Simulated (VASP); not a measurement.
# BP (Imm2) in VASP: a series of runs

The runs below take BP through single point, with PBE.

Everything below comes from runs of VASP 6.6.1. Logs are shortened: lines on timing, memory, paths and dates and some standing lists are left out, and cuts for length are marked.

## (1) The cell of the first run

The structure is orthorhombic, space group Imm2 (No. 44). The conventional cell has a = 3.204 Å, b = 3.214 Å, c = 4.538 Å, α = 90.00°, β = 90.00°, γ = 90.00°. Within 2.6 Å of B (site symmetry mm2) lie 4 P at 1.96 to 1.97 Å. P (site symmetry mm2) has 4 B at 1.96 to 1.97 Å within 2.6 Å.

## (2) Single point, PBE

File INCAR:

```
SYSTEM = BP
  ALGO = Normal
  EDIFF = 1E-6
  ENCUT = 500
  GGA = PE
  GGA_COMPAT = .False.
  ISIF = 2
  ISMEAR = -1
  LASPH = .True.
  LCHARG = .True.
  LELF = .True.
  LREAL = .False.
  LVHAR = .True.
  LWAVE = .False.
  NBANDS = 11
  NELM = 120
  PREC = Accurate
  SIGMA = 0.05
```

File KPOINTS:

```
k-points
0
Gamma
  8 8 8
  0 0 0
```

File POSCAR:

```
BP
1.0
   -0.0037816667      2.2690000000      2.2690000000
    2.2690000000     -0.0037816667      2.2690000000
    2.2652183333      2.2652183333      0.0000000000
B P
1 1
Direct
    0.0000000000      0.0000000000      0.0000000000
    0.2500000000      0.2500000000      0.2500000000
```

Potentials or basis: VASP PAW PBE potentials, release 64 (B, P).

Command:

```console
$ cat potpaw_PBE.64/B/POTCAR potpaw_PBE.64/P/POTCAR > POTCAR
$ mpirun -np 1 vasp_std > vasp.out
```

OUTCAR:

```text
SYSTEM = BP
   EDIFF = 1E-6
   ENCUT = 500
   GGA = PE
   ISIF = 2
   ISMEAR = -1
   LASPH = .True.
   LREAL = .False.
   NELM = 120
   PREC = Accurate

 ion  position               nearest neighbor table
   1  0.000  0.000  0.000-   2 1.96   2 1.96   2 1.97   2 1.97
   2  0.250  0.250  0.250-   1 1.96   1 1.96   1 1.97   1 1.97

  LATTYP: Found a body centered orthorhombic cell.
 ALAT       =     3.2035024887
 B/A-ratio  =     1.0033388982
 C/A-ratio  =     1.4165745199

  Lattice vectors:

 A1 = (   0.0037816667,  -2.2690000000,  -2.2690000000)
 A2 = (  -0.0037816667,   2.2690000000,  -2.2690000000)
 A3 = (   2.2690000000,  -0.0037816667,   2.2690000000)

Analysis of symmetry for initial positions (statically):
=====================================================================
 Subroutine PRICEL returns:
 Original cell was already a primitive cell.

 Routine SETGRP: Setting up the symmetry group for a
 body centered orthorhombic supercell.

 Subroutine GETGRP returns: Found  4 space group operations
 (whereof  4 operations were pure point group operations)
 out of a pool of  8 trial point group operations.

The static configuration has the point symmetry C_2v.

Analysis of symmetry for dynamics (positions and initial velocities):
=====================================================================
 Subroutine PRICEL returns:
 Original cell was already a primitive cell.

 Routine SETGRP: Setting up the symmetry group for a
 body centered orthorhombic supercell.

 Subroutine GETGRP returns: Found  4 space group operations
 (whereof  4 operations were pure point group operations)
 out of a pool of  8 trial point group operations.

The dynamic configuration has the point symmetry C_2v.

 Subroutine INISYM returns: Found  4 space group operations
 (whereof  4 operations are pure point group operations),
 and found     1 'primitive' translations

----------------------------------------------------------------------------------------

                                     Primitive cell

  volume of cell :      23.3632

  direct lattice vectors                    reciprocal lattice vectors
    -0.003781667  2.269000000  2.269000000    -0.219994735  0.219994735  0.220361393
     2.269000000 -0.003781667  2.269000000     0.219994735 -0.219994735  0.220361393
     2.265218333  2.265218333  0.000000000     0.220729275  0.220729275 -0.220361393

  length of vectors
[... 87 lines left out ...]
   NFREE  =      0    steps in history (QN), initial steepest desc. (CG)
   ISIF   =      2    stress and relaxation
   ISYM   =      2    0-nonsym 1-usesym 2-fastsym
   POTIM  = 0.5000    time-step for ionic-motion
   TEBEG  =    0.0;   TEEND  =   0.0 temperature during run
   PSTRESS=    0.0 pullay stress
   NELECT =       8.0000    total number of electrons
   NUPDOWN=      -1.0000    fix difference up-down
   EMIN   =  10.00;   EMAX   =-10.00  energy-range for DOS
   EFERMI =   0.00;   METHOD = LEGACY
   ISMEAR =    -1;   SIGMA  =   0.05  broadening in eV -4-tet -1-fermi 0-gaus
   EFERMI_NEDOS =   21; number of points for ismear=-14 and -15
   IALGO  =     38    algorithm
   IMIX   =      4    mixing-type and parameters
     AMIX     =   0.40;   BMIX     =  1.00
     AMIX_MAG =   1.60;   BMIX_MAG =  1.00
  volume/ion in A,a.u.               =      11.68        78.83
  Fermi-wavevector in a.u.,A,eV,Ry     =   1.145321  2.164344 17.847596  1.311761
  Thomas-Fermi vector in A             =   2.282010
   LORBIT       =      0    0 simple, 1 ext, 2 COOP (PROOUT), +10 PAW based schemes
   GGA     = PE    functional components
   LHFCALC =     F    Hartree Fock is set to
   AEXX    =    0.0000 exact exchange contribution
   IVDW    =     0    specifies the selected vdW correction
   LEPSILON=     F    determine dielectric tensor
   LRPA    =     F    only Hartree local field effects (RPA)
 non-spin polarized calculation
  energy-cutoff  :      500.00
  volume of cell :       23.36
 maximum number of plane-waves:       609
   NGX = 11   NGY = 11   NGZ = 11

 number of electron       8.0000000 magnetization

 Free energy of the ion-electron system (eV)
  ---------------------------------------------------
  ext. energy  EPLUGINS =         0.00000000
  ---------------------------------------------------
  free energy    TOTEN  =       -12.92811366 eV

  energy without entropy =      -12.92811358  energy(sigma->0) =      -12.92811362

 E-fermi :   8.0477     XC(G=0): -10.9068

 val. band max:        7.4382910693   @ k =   0.0000   0.0000   0.0000
 cond. band min:       8.7024061710   @ k =   0.3750   0.3750   0.0000
 fundamental gap:      1.2641151017
 Fermi energy:         8.0476676285

 k-point     1 :       0.0000    0.0000    0.0000
  band No.  band energies     occupation
      1      -8.0269      2.00000
      2       7.4295      1.99999
      3       7.4337      1.99999
      4       7.4383      1.99999
      5      10.8002      0.00000
      6      10.8336      0.00000
      7      10.8683      0.00000
      8      14.8088      0.00000
      9      18.9465      0.00000
     10      19.5620      0.00000
     11      19.5621      0.00000
[... 309 lines left out ...]
 k-point    24 :       0.2500    0.0000    0.1250
  band No.  band energies     occupation
      1      -7.0087      2.00000
      2       3.6322      2.00000
      3       5.5232      2.00000
      4       5.9106      2.00000
      5      10.5125      0.00000
      6      13.1114      0.00000
      7      13.4868      0.00000
      8      14.5415      0.00000
      9      18.6851      0.00000
     10      19.9813      0.00000
     11      21.3615      0.00000

 [... further k-points ...]

------------------------ aborting loop because EDIFF is reached ----------------------------------------

  FORCE on cell =-STRESS in cart. coord.  units (eV):
  Direction    XX          YY          ZZ          XY          YZ          ZX
  --------------------------------------------------------------------------------------
  -------------------------------------------------------------------------------------
  Total        0.1337316      0.1337316      0.1334453      0.1003424      0.0000000      0.0000000
  in kB        9.1709058      9.1709058      9.1512715      6.8811791      0.0000000      0.0000000
  external PRESSURE =       9.1643610 kB  Pullay stress =       0.0000000 kB

 VOLUME and BASIS-vectors are now :
 -----------------------------------------------------------------------------
  energy-cutoff  :      500.00
  volume of cell :       23.36
      direct lattice vectors                 reciprocal lattice vectors
    -0.003781667  2.269000000  2.269000000    -0.219994735  0.219994735  0.220361393
     2.269000000 -0.003781667  2.269000000     0.219994735 -0.219994735  0.220361393
     2.265218333  2.265218333  0.000000000     0.220729275  0.220729275 -0.220361393

 POSITION                                       TOTAL-FORCE (eV/Angst)
 -----------------------------------------------------------------------------------
      0.00000      0.00000      0.00000        -0.000000     -0.000000     -0.024221
      1.13261      1.13261      1.13450         0.000000      0.000000      0.024221
 -----------------------------------------------------------------------------------
    total drift:                                0.000000      0.000000     -0.000003

  FREE ENERGIE OF THE ION-ELECTRON SYSTEM (eV)
  ---------------------------------------------------
  free  energy   TOTEN  =       -12.9281136569 eV

  energy  without entropy=      -12.9281135814  energy(sigma->0) =      -12.92811362
```

OSZICAR:

```text
N       E                     dE             d eps       ncg     rms          rms(c)
DAV:   1     0.827189670749E+01    0.82719E+01   -0.38313E+03  2090   0.632E+02
DAV:   2    -0.130539497280E+02   -0.21326E+02   -0.20331E+02  2807   0.106E+02
DAV:   3    -0.136340472657E+02   -0.58010E+00   -0.57845E+00  2636   0.151E+01
DAV:   4    -0.136363880410E+02   -0.23408E-02   -0.23406E-02  2377   0.112E+00
DAV:   5    -0.136364003291E+02   -0.12288E-04   -0.12288E-04  2632   0.815E-02    0.721E+00
DAV:   6    -0.130263691755E+02    0.61003E+00   -0.13910E+00  2393   0.510E+00    0.388E+00
DAV:   7    -0.129354274926E+02    0.90942E-01   -0.23351E-01  2611   0.241E+00    0.133E+00
DAV:   8    -0.129275855731E+02    0.78419E-02   -0.26798E-02  2466   0.931E-01    0.194E-01
DAV:   9    -0.129279045418E+02   -0.31897E-03   -0.71561E-04  2422   0.180E-01    0.125E-01
DAV:  10    -0.129281017282E+02   -0.19719E-03   -0.24807E-04  2361   0.988E-02    0.282E-02
DAV:  11    -0.129281126626E+02   -0.10934E-04   -0.12039E-05  2635   0.226E-02    0.338E-02
DAV:  12    -0.129281136569E+02   -0.99435E-06   -0.48748E-06  2384   0.107E-02
   1 F= -.12928114E+02 E0= -.12928114E+02  d E =-.755540E-07
```

stdout:

```text
POSCAR found type information on POSCAR B P
 POSCAR found :  2 types and       2 ions
 scaLAPACK will be used
 LDA part: xc-table for (Slater+PW92), standard interpolation
 POSCAR, INCAR and KPOINTS ok, starting setup
 FFT: planning ... GRIDC
 FFT: planning ... GRID_SOFT
 FFT: planning ... GRID
 WAVECAR not read
 entering main loop
```

It took 12 s on 1 thread of Intel Xeon Platinum 8259CL at 2.50GHz (Skylake/Cascade Lake), shared host; peak memory 0.15 GiB.

What came out:

```yaml
Free_energy: -12.9281 eV
Pressure: 0.9 GPa
Largest_force: 0.024 eV/Å
Band_gap_on_the_k_mesh: 1.26 eV (least direct gap 3.36 eV)
```

Forces in eV/Å, atoms in the order of the input:
```
B    0.000  0.000 -0.024
P    0.000  0.000  0.024
```

Stress tensor (GPa, compression positive):
```
0.92 0.69 0.00
0.69 0.92 0.00
0.00 0.00 0.92
```

(Part 1 of 2 ends here.)
